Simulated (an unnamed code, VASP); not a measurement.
# Ti7Mo: VASP beside the unnamed code

```
Mo Ti
1.0
     6.39514    0.04355    0.04355
     0.04355    6.39514    0.04355
     0.04355    0.04355    6.39514
Mo Ti
2 14
Direct
  0.00104 0.00104 0.00104
  0.24896 0.24896 0.24896
  0.49349 0.01352 0.01352
  0.01352 0.49349 0.01352
  0.01352 0.01352 0.49349
  0.48913 0.48913 0.00957
  0.48913 0.00957 0.48913
  0.75651 0.23648 0.23648
  0.00957 0.48913 0.48913
  0.23648 0.75651 0.23648
  0.23648 0.23648 0.75651
  0.49493 0.49493 0.49493
  0.76087 0.76087 0.24043
  0.76087 0.24043 0.76087
  0.24043 0.76087 0.76087
  0.75507 0.75507 0.75507
```

Alike in both runs: functional PBEsol; k mesh 4 × 4 × 4; occupations gaussian, width 0.1 eV; no spin polarisation.

The unnamed code relaxed the structure, and its values are those at the end. VASP's run is a single point on that final structure, the one shown.

|  | VASP | unnamed code |
| --- | --- | --- |
| version | VASP 6.6.1 | unnamed code |
| potentials or method | VASP PAW PBE potentials, release 64 (Mo_sv, Ti_sv) | scalar-relativistic, plane waves, PAW |
| plane-wave cutoff (eV) | 500 | 420 |
| valence electrons in the cell | 196 | 196 |

```tsv
	VASP	unnamed code	unnamed code less VASP
gap on the k mesh at the Fermi level (eV)	none	none	-
pressure (GPa)	-0.2	0.0	+0.21
rms of the force components (eV/Å)	0.014	0.013	-0.0012
```

VASP's potentials were made for PBE, not for PBEsol. A gap of «none» marks a metal or a gap that the smearing closes. The functional is the same, so the differences come from potentials, cutoffs and numerics.

Run times:

- unnamed code: 97 s of wall time on 4 threads of an Intel Xeon at 2.7 GHz, started by `dft run input.yaml --threads 4 --pin off --max-ram 10240MiB --backend cpu --events-out ev --progress --plain --runs-dir out`.

Each time is that of a single run on a shared host, so it is rough. The unnamed code's time covers its whole relaxation, of 7 steps. The unnamed code was a development build. These times show the scale of the cost.
